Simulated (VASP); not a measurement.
Runs of VASP 6.6.1 on Ce. The structure is cubic, space group Fm-3m (No. 225). Conventional cell: a = 4.522 Å, b = 4.522 Å, c = 4.522 Å, α = 90.00°, β = 90.00°, γ = 90.00°. Within 4.2 Å of Ce (site symmetry m-3m) lie 12 Ce at 3.20 Å. 

```csv
k mesh,smearing,gap on the mesh (eV),pressure (GPa),moment (μB)
6 × 6 × 6,fermi-dirac 0.05 eV,none,-0.4,0.00
12 × 12 × 12,methfessel-paxton 1 eV,none,(a),0.00
12 × 12 × 12,fermi-dirac 0.03 eV,none,-0.6,0.00
12 × 12 × 12,fermi-dirac 0.05 eV,none,-0.6,0.00
10 × 10 × 10,fermi-dirac 0.05 eV,none,-0.6,0.00
```

Alike in all rows: task single point; level LDA; potentials or basis VASP PAW LDA potentials, release 64 (Ce); spin collinear, ferromagnetic start; cell as given; cutoff (eV) 500.

Q: Fill in the values left out.

A: (a) -1.5.

Caveats: some runs use coarse meshes; the magnetic or orbital state may not be the lowest; the moments typed at the start vanished in this run; spin-orbit coupling is left out, which moves the levels of the heavy elements; semilocal functionals describe open f shells poorly, which spoils levels, moments and volumes; so wide a smearing shifts energies and pressures (at least some runs).

A k mesh can miss the band edges, and the runs leave out spin-orbit coupling on Ce.

A gap of «none» marks levels without a gap at the run's occupations.

Cost: 5 timed runs behind this (LDA single point) took 18 to 47 s of wall time each (median 34 s), on one MPI rank of Intel Xeon (Emerald Rapids) or Intel Xeon 8481C. Launch command: `mpirun -np 1 vasp_std > vasp.out`. The hosts were shared with other jobs.
